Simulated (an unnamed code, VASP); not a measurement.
InTe4 in VASP and in the unnamed code

Contents of INCAR:

```
SYSTEM = InTe4
PREC = Accurate
ENCUT = 600
EDIFF = 1E-6
ISMEAR = 0
SIGMA = 0.1
LREAL = .False.
LASPH = .True.
NELM = 100
ALGO = Normal
ISIF = 3
LWAVE = .False.
LCHARG = .False.
GGA = PE
IBRION = 2
NSW = 90
EDIFFG = -0.04
```

File KPOINTS:

```
regular mesh
0
Gamma
  4 4 4
  0 0 0
```

Contents of POSCAR:

```
InTe4
1.0
    5.8493716000      0.0000000000      0.0000000000
    0.0000000000      5.8493716000      0.0000000000
    0.0000000000      0.0000000000      5.8493716000
In Te
1 4
Direct
    0.5000000000      0.5000000000      0.5000000000
    0.5000000000      0.0000000000      0.0000000000
    0.0000000000      0.5000000000      0.0000000000
    0.0000000000      0.0000000000      0.5000000000
    0.0000000000      0.0000000000      0.0000000000
```

Input for the unnamed code:

```yaml
crystal:
  lattice:
    - [5.8493716, 0.0, 0.0]
    - [0.0, 5.8493716, 0.0]
    - [0.0, 0.0, 5.8493716]
  atoms:
    - { symbol: In, position: [0.5, 0.5, 0.5] }
    - { symbol: Te, position: [0.5, 0.0, 0.0] }
    - { symbol: Te, position: [0.0, 0.5, 0.0] }
    - { symbol: Te, position: [0.0, 0.0, 0.5] }
    - { symbol: Te, position: [0.0, 0.0, 0.0] }
basis:
  ecutwfc: 420
kpoints:
  mp_grid: { grid: [4, 4, 4] }
hamiltonian:
  xc: pbe
scf:
  occupations: { method: gaussian, width: 0.1 }
  lower_state_search: "off"
output:
  forces: true
  stress: true
  eigenvalues: true
relax:
  adjacent_minimum: "off"
  f_tol: 0.04
  max_steps: 70
  cell: { stress_tol: 0.4 }
```

Alike in both runs: task relaxation of cell and atoms; functional PBE; k mesh 4 × 4 × 4; occupations gaussian, width 0.1 eV; no spin polarisation.

|  | VASP | unnamed code |
| --- | --- | --- |
| version | VASP 6.6.1 | unnamed code |
| potentials or method | VASP PAW PBE potentials, release 64 (In_d, Te) | scalar-relativistic, plane waves, PAW |
| plane-wave cutoff (eV) | 600 | 420 |
| valence electrons in the cell | 37 | 77 |

|  | VASP | unnamed code | unnamed code less VASP |
| --- | --- | --- | --- |
| gap on the k mesh at the Fermi level, each at its own relaxed structure (eV) | none | none | - |
| relaxed volume (Å³/atom) | 40.34 | 40.03 | -0.313 |
| relaxed length of the cell vector where the two differ most in proportion (Å) | 5.865 | 5.849 | -0.0152 |

A gap of «none» marks a metal or a gap that the smearing closes. VASP's potentials hold 37 valence electrons a cell and the unnamed code's 77, so a difference there can come from the potentials and not from the codes.

Neither program's run includes spin-orbit coupling.

How long it took:

- unnamed code: 5.7 s of wall time on 1 thread of an Intel Xeon 6975P-C (Granite Rapids), started by `dft run input.yaml --threads 1 --pin off --max-ram 2560MiB --backend cpu --events-out ev --progress --plain --runs-dir out`.

Each run was timed once on a host shared with other jobs, which can slow it. The unnamed code's time covers its whole relaxation, of 2 steps. The unnamed code was a development build.
